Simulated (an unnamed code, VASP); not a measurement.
**TiTl2Te3: VASP beside the unnamed code**

```
Ti Tl Te
1.0
     8.05079    0.00000    0.00000
    -4.02540    6.97219    0.00000
     0.00000    0.00000    6.87738
Ti Tl Te
2 4 6
Direct
  0.00000 0.00000 0.00000
  0.00000 0.00000 0.50000
  0.33333 0.66667 0.00000
  0.33333 0.66667 0.50000
  0.66667 0.33333 0.50000
  0.66667 0.33333 0.00000
  0.72293 0.72293 0.25000
  0.27707 0.27707 0.75000
  0.72293 0.00000 0.75000
  0.00000 0.27707 0.25000
  0.27707 0.00000 0.25000
  0.00000 0.72293 0.75000
```

Alike in both runs: functional PBE; k mesh 3 × 3 × 3; occupations gaussian, width 0.2 eV; no spin polarisation.

The unnamed code relaxed the structure, and its values are those at the end. VASP's run is a single point on that final structure, the one shown.

|  | VASP | unnamed code |
| --- | --- | --- |
| version | VASP 6.6.1 | unnamed code |
| potentials or method | VASP PAW PBE potentials, release 64 (Ti_sv, Tl_d, Te) | scalar-relativistic, plane waves, PAW |
| plane-wave cutoff (eV) | 520 | 420 |
| valence electrons in the cell | 112 | 172 |

```csv
,VASP,unnamed code,unnamed code less VASP
gap on the k mesh at the Fermi level (eV),none,none,-
pressure (GPa),0.2,0.3,+0.02
rms of the force components (eV/Å),0.022,0.019,-0.0025
```

A gap of «none» marks a metal or a gap that the smearing closes. VASP's potentials hold 112 valence electrons a cell and the unnamed code's 172, so a difference there can come from the potentials and not from the codes.

Neither program's run includes spin-orbit coupling.

How long it took:

|  | VASP | unnamed code |
| --- | --- | --- |
| wall time | not given | 74 s |
| run on | 1 core | 1 thread |
| processor | virtual AMD Turin | Arm Neoverse V2 |
| launch command | `mpirun -np 1 vasp_std > vasp.out` | `dft run input.yaml --threads 1 --pin off --max-ram 2560MiB --backend cpu --events-out ev --progress --plain --runs-dir out` |

Each time is that of a single run on a host shared with other jobs, which can slow it. The unnamed code's time covers its whole relaxation, of 4 steps. The unnamed code was a development build. These times show the scale of the cost.
